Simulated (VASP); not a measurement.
# ZnSe in VASP: notebook, part 2 of 2

VASP 6.6.1.

### Step 5. Single point, PBE+D3(BJ)

This run uses another cell than the first one.

The input, INCAR:

```
SYSTEM = ZnSe
PREC = Accurate ; ENCUT = 400
EDIFF = 1E-6 ; ISMEAR = 0
SIGMA = 0.02 ; LREAL = .FALSE.
LASPH = .TRUE. ; NELM = 120
ALGO = Normal ; ISIF = 2
LWAVE = .FALSE. ; LCHARG = .FALSE.
LDIPOL = .TRUE. ; IDIPOL = 3
DIPOL = 0.5 0.5 0.500 ; GGA = PE
IVDW = 12 ; NBANDS = 16
GGA_COMPAT = .FALSE. ; NELMDL = -8
```

The input, KPOINTS:

```
regular mesh
0
G
  9 9 1
  0 0 0
```

The input, POSCAR:

```
ZnSe
1.0
    4.0720000000      0.0000000000      0.0000000000
   -2.0360000000      3.5264554442      0.0000000000
    0.0000000000      0.0000000000     28.0000000000
Zn Se
1 1
Direct
    0.3333333333      0.6666666667      0.5051071429
    0.6666666667      0.3333333333      0.4948928571
```

Potentials or basis: VASP PAW PBE potentials, release 64 (Zn, Se).

On the command line:

```bash
> cat potpaw_PBE.64/Zn/POTCAR potpaw_PBE.64/Se/POTCAR > POTCAR
> mpirun -np 1 vasp_std > vasp.out
```

OUTCAR:

```text
SYSTEM = ZnSe
   PREC = Accurate
   ENCUT = 400
   EDIFF = 1E-6
   ISMEAR = 0
   LREAL = .FALSE.
   LASPH = .TRUE.
   NELM = 120
   ISIF = 2
   GGA = PE
   IVDW = 12
   NELMDL = -8
 IVDW          = 12

 ion  position               nearest neighbor table
   1  0.333  0.667  0.505-   2 2.37   2 2.37   2 2.37
   2  0.667  0.333  0.495-   1 2.37   1 2.37   1 2.37

  LATTYP: Found a hexagonal cell.
 ALAT       =     4.0720000000
 C/A-ratio  =     6.8762278978

  Lattice vectors:

 A1 = (   4.0720000000,   0.0000000000,   0.0000000000)
 A2 = (  -2.0360000000,   3.5264554442,   0.0000000000)
 A3 = (   0.0000000000,   0.0000000000,  28.0000000000)

Analysis of symmetry for initial positions (statically):
=====================================================================
 Subroutine PRICEL returns:
 Original cell was already a primitive cell.

 Routine SETGRP: Setting up the symmetry group for a
 hexagonal supercell.

 Subroutine GETGRP returns: Found  6 space group operations
 (whereof  6 operations were pure point group operations)
 out of a pool of 24 trial point group operations.

The static configuration has the point symmetry C_3v.

Analysis of symmetry for dynamics (positions and initial velocities):
=====================================================================
 Subroutine PRICEL returns:
 Original cell was already a primitive cell.

 Routine SETGRP: Setting up the symmetry group for a
 hexagonal supercell.

 Subroutine GETGRP returns: Found  6 space group operations
 (whereof  6 operations were pure point group operations)
 out of a pool of 24 trial point group operations.

The dynamic configuration has the point symmetry C_3v.

 Subroutine INISYM returns: Found  6 space group operations
 (whereof  6 operations are pure point group operations),
 and found     1 'primitive' translations

----------------------------------------------------------------------------------------
[... 105 lines left out ...]
   GGA     = PE    functional components
   LHFCALC =     F    Hartree Fock is set to
   AEXX    =    0.0000 exact exchange contribution
   IVDW    =    12    specifies the selected vdW correction
   LEPSILON=     F    determine dielectric tensor
   LRPA    =     F    only Hartree local field effects (RPA)
 non-spin polarized calculation
 Gauss-broadening in eV      SIGMA  =   0.02
  energy-cutoff  :      400.00
  volume of cell :      402.07
 maximum number of plane-waves:      7361
 NGX is ok and might be reduce to    28
   NGX = 13   NGY = 13   NGZ = 91

 dipolmoment           0.000000      0.000000      0.000002 electrons x Angstroem

 number of electron      18.0000003 magnetization

 dipolmoment           0.000000      0.000000     -0.047680 electrons x Angstroem

 Free energy of the ion-electron system (eV)
  ---------------------------------------------------
  ext. energy  EPLUGINS =         0.00000000
  ---------------------------------------------------
  free energy    TOTEN  =        -5.54423110 eV

  energy without entropy =       -5.54423110  energy(sigma->0) =       -5.54423110

 E-fermi :  -4.9541     XC(G=0):  -1.4982

 val. band max:       -5.0962603616   @ k =   0.0000   0.0000   0.0000
 cond. band min:      -3.2281701285   @ k =   0.0000   0.0000   0.0000
 fundamental gap:      1.8680902331
 Fermi energy:        -4.9541049950

 k-point     1 :       0.0000    0.0000    0.0000
  band No.  band energies     occupation
      1     -17.2948      2.00000
      2     -11.4031      2.00000
      3     -11.4031      2.00000
      4     -10.9791      2.00000
      5     -10.9791      2.00000
      6     -10.9178      2.00000
[... 205 lines left out ...]
      3     -11.1242      2.00000
      4     -11.0651      2.00000
      5     -11.0075      2.00000
      6     -10.6957      2.00000
[... 8 lines left out ...]
     15       4.1431      0.00000
     16       4.2125      0.00000

------------------------ aborting loop because EDIFF is reached ----------------------------------------

 vacuum level on the upper side and lower side of the slab       (xc-potential included)        -0.300         0.288

 Edisp (eV)   -0.27053

 E8    (eV) :    -0.1212

  FORCE on cell =-STRESS in cart. coord.  units (eV):
  Direction    XX          YY          ZZ          XY          YZ          ZX
  --------------------------------------------------------------------------------------
  -------------------------------------------------------------------------------------
  Total      -0.14229    -0.14229    -0.07140     0.00000     0.00000    -0.00000
  in kB      -0.56699    -0.56699    -0.28452     0.00000     0.00000    -0.00000
  external pressure =       -0.47 kB  Pullay stress =        0.00 kB

 VOLUME and BASIS-vectors are now :
 -----------------------------------------------------------------------------
  energy-cutoff  :      400.00
  volume of cell :      402.07
      direct lattice vectors                 reciprocal lattice vectors
     4.072000000  0.000000000  0.000000000     0.245579568  0.141785430  0.000000000
    -2.036000000  3.526455444  0.000000000     0.000000000  0.283570859  0.000000000
     0.000000000  0.000000000 28.000000000     0.000000000  0.000000000  0.035714286

 POSITION                                       TOTAL-FORCE (eV/Angst)
 -----------------------------------------------------------------------------------
     -0.00000      2.35097     14.14300         0.000000     -0.000000     -0.013935
      2.03600      1.17549     13.85700        -0.000000      0.000000      0.013935
 -----------------------------------------------------------------------------------
    total drift:                               -0.000007      0.000005      0.000366

  FREE ENERGIE OF THE ION-ELECTRON SYSTEM (eV)
  ---------------------------------------------------
  free  energy   TOTEN  =        -5.8147609602 eV

  energy  without entropy=       -5.8147609602  energy(sigma->0) =       -5.81476096

 vacuum level on the upper side and lower side of the slab         0.484         1.085
```

stdout:

```text
POSCAR found type information on POSCAR ZnSe
 POSCAR found :  2 types and       2 ions
 scaLAPACK will be used
 LDA part: xc-table for (Slater+PW92), standard interpolation
 POSCAR, INCAR and KPOINTS ok, starting setup
 FFT: planning ... GRIDC
 FFT: planning ... GRID_SOFT
 FFT: planning ... GRID
 WAVECAR not read
 entering main loop
```

It took 79 s on 1 thread of Intel Xeon 8481C, shared host; peak memory 0.41 GiB.

Results:

```yaml
Free_energy: -5.8148 eV
Largest_force: 0.014 eV/Å
Band_gap_on_the_k_mesh: 1.87 eV
Dispersion_energy_per_atom: -0.135 eV
```

Forces in eV/Å, atoms in the order of the input:
```
Zn   0.000  0.000 -0.014
Se   0.000  0.000  0.014
```

Levels at points of the mesh, in eV from the valence-band top:
```tsv
k point	band 6	band 7	band 8	band 9	band 10	band 11	band 12	band 13
(0.00, 0.00, 0.00)	-5.82	-1.51	0.00	0.00	1.87	4.92	5.72	5.79
```

### Step 6. Single point, PBE+D3(BJ)

This run uses another cell than the first one.

The input, INCAR:

```
SYSTEM = ZnSe
ALGO     = Normal         ! electronic algorithm
DIPOL    = 0.5 0.5 0.500
EDIFF    = 1E-6           ! SCF threshold, eV
ENCUT    = 400            ! plane-wave cutoff, eV
GGA      = PE             ! functional
GGA_COMPAT= .FALSE.      
IDIPOL   = 3            
ISIF     = 2              ! what is computed and relaxed
ISMEAR   = 0              ! smearing method
IVDW     = 12             ! dispersion correction
LASPH    = .TRUE.         ! aspherical terms in the spheres
LCHARG   = .TRUE.         ! write CHGCAR
LDIPOL   = .TRUE.       
LELF     = .TRUE.         ! ELF
LREAL    = .FALSE.        ! projectors in reciprocal space
LVACPOTAV= .TRUE.       
LVHAR    = .TRUE.       
LWAVE    = .FALSE.        ! write WAVECAR
NBANDS   = 16             ! bands
NELM     = 120            ! most SCF steps
NELMDL   = -8           
PREC     = Accurate       ! precision mode
SIGMA    = 0.02           ! smearing width, eV
```

The input, KPOINTS:

```
k-points
0
G
  9 9 1
  0 0 0
```

The input, POSCAR:

```
ZnSe
1.0
    4.0070000000      0.0000000000      0.0000000000
   -2.0035000000      3.4701637930      0.0000000000
    0.0000000000      0.0000000000     28.0000000000
Zn Se
1 1
Direct
    0.3333333333      0.6666666667      0.5178571429
    0.6666666667      0.3333333333      0.4821428571
```

Potentials or basis: VASP PAW PBE potentials, release 64 (Zn, Se).

On the command line:

```bash
> cat potpaw_PBE.64/Zn/POTCAR potpaw_PBE.64/Se/POTCAR > POTCAR
> mpirun -np 1 vasp_std > vasp.out
```

Wall time 2.1 min (1 thread of Intel Xeon (Emerald Rapids), shared host); peak memory 0.41 GiB.

Results (log left out):

- Free energy: -5.3732 eV
- Largest force: 1.654 eV/Å
- Band gap on the k mesh: 1.41 eV
- Dispersion energy per atom: -0.138 eV

Forces on the atoms (eV/Å):
```
Zn   0.000  0.000 -1.654
Se   0.000  0.000  1.654
```

Levels at points of the mesh, in eV from the valence-band top:
```csv
k point,band 7,band 8,band 9,band 10,band 11,band 12
"(0.00, 0.00, 0.00)",-2.85,0.00,0.00,1.41,3.30,4.03
```

### Step 7. The runs side by side

| cell | gap on the mesh (eV) | largest force (eV/Å) |
| --- | --- | --- |
| a = 3.876, b = 3.876, c = 28.000 Å, angles 90.0, 90.0, 120.0°, 2 atoms, atomic positions A | 2.33 | 0.23 |
| a = 3.811, b = 3.811, c = 28.000 Å, angles 90.0, 90.0, 120.0°, 2 atoms, atomic positions B | 2.58 | 0.26 |
| a = 4.137, b = 4.137, c = 28.000 Å, angles 90.0, 90.0, 120.0°, 2 atoms, atomic positions C | 1.43 | 1.77 |
| a = 4.072, b = 4.072, c = 28.000 Å, angles 90.0, 90.0, 120.0°, 2 atoms, atomic positions D | 1.87 | 0.01 |
| a = 4.007, b = 4.007, c = 28.000 Å, angles 90.0, 90.0, 120.0°, 2 atoms, atomic positions C | 1.41 | 1.65 |

Alike in all rows: task single point; level PBE+D3(BJ); potentials or basis VASP PAW PBE potentials, release 64 (Zn, Se); no spin polarisation; k mesh 9 × 9 × 1; cutoff (eV) 400; smearing gaussian 0.02 eV.

Total energies depend on the potentials used, so only differences within one code and one set of settings carry meaning.
